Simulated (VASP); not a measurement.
Wanted: the native input for a VASP 6.6.1 run.

| Item | Value |
| --- | --- |
| Task | relaxation of cell and atoms |
| Functional | LDA |
| Potentials or basis | VASP PAW LDA potentials, release 64 (Al, As_d) |
| Cutoff | 510 eV |
| k mesh | 10 × 10 × 10 |
| Occupations | fermi-dirac, width 0.02 eV |
| Spin | no spin polarisation |
| Dipole correction | no |
| Further INCAR settings | ALGO = Normal; EDIFF = 1e-07; IBRION = 2; EDIFFG = -0.005; NSW = 60; ISIF = 3 |

The structure of AlAs (zincblende type) lies in POSCAR:

```
AlAs
1.0
    0.0000000000      2.8929697660      2.8929697660
    2.8929697660      0.0000000000      2.8929697660
    2.8929697660      2.8929697660      0.0000000000
Al As
1 1
Direct
    0.0000000000      0.0000000000      0.0000000000
    0.2500000000      0.2500000000      0.2500000000
```

One way to write it, as run:

INCAR

```
SYSTEM = AlAs
ALGO     = Normal         ! electronic algorithm
EDIFF    = 1E-7           ! SCF threshold, eV
EDIFFG   = -0.005         ! ionic threshold
ENCUT    = 510            ! plane-wave cutoff, eV
GGA      = CA             ! functional
GGA_COMPAT= .FALSE.      
IBRION   = 2              ! ionic algorithm
ISIF     = 3              ! what is computed and relaxed
ISMEAR   = -1             ! smearing method
LASPH    = .TRUE.         ! aspherical terms in the spheres
LCHARG   = .FALSE.        ! write CHGCAR
LREAL    = .FALSE.        ! projectors in reciprocal space
LWAVE    = .FALSE.        ! write WAVECAR
NELM     = 120            ! most SCF steps
NELMIN   = 4            
NSW      = 60             ! ionic steps
PREC     = Accurate       ! precision mode
SIGMA    = 0.02           ! smearing width, eV
```

KPOINTS

```
k-points
0
G
  10 10 10
  0 0 0
```

Potentials or basis: VASP PAW LDA potentials, release 64 (Al, As_d).

Run with:

```bash
$ cat potpaw_LDA.64/Al/POTCAR potpaw_LDA.64/As_d/POTCAR > POTCAR
$ mpirun -np 1 vasp_std > vasp.out
```

Results of the run:

- Relaxed volume: 22.34 Å³/atom
- Relaxed cell: a = 3.983 Å, b = 3.983 Å, c = 3.983 Å, α = 60.00°, β = 60.00°, γ = 60.00°
- Space group after relaxing (to 0.1 Å): F-43m (No. 216)
- Energy gained by relaxing: 32.4 meV/atom
- Ionic steps: 5
- Pressure after relaxing: 0.0 GPa
- Band gap on the k mesh: 1.32 eV (least direct gap 1.99 eV)

Run time: 83 s on 1 thread of Intel(R) Xeon(R) Platinum 8259CL CPU @ 2.50GHz (Skylake/Cascade Lake), on a shared host, peak memory 0.17 GiB.
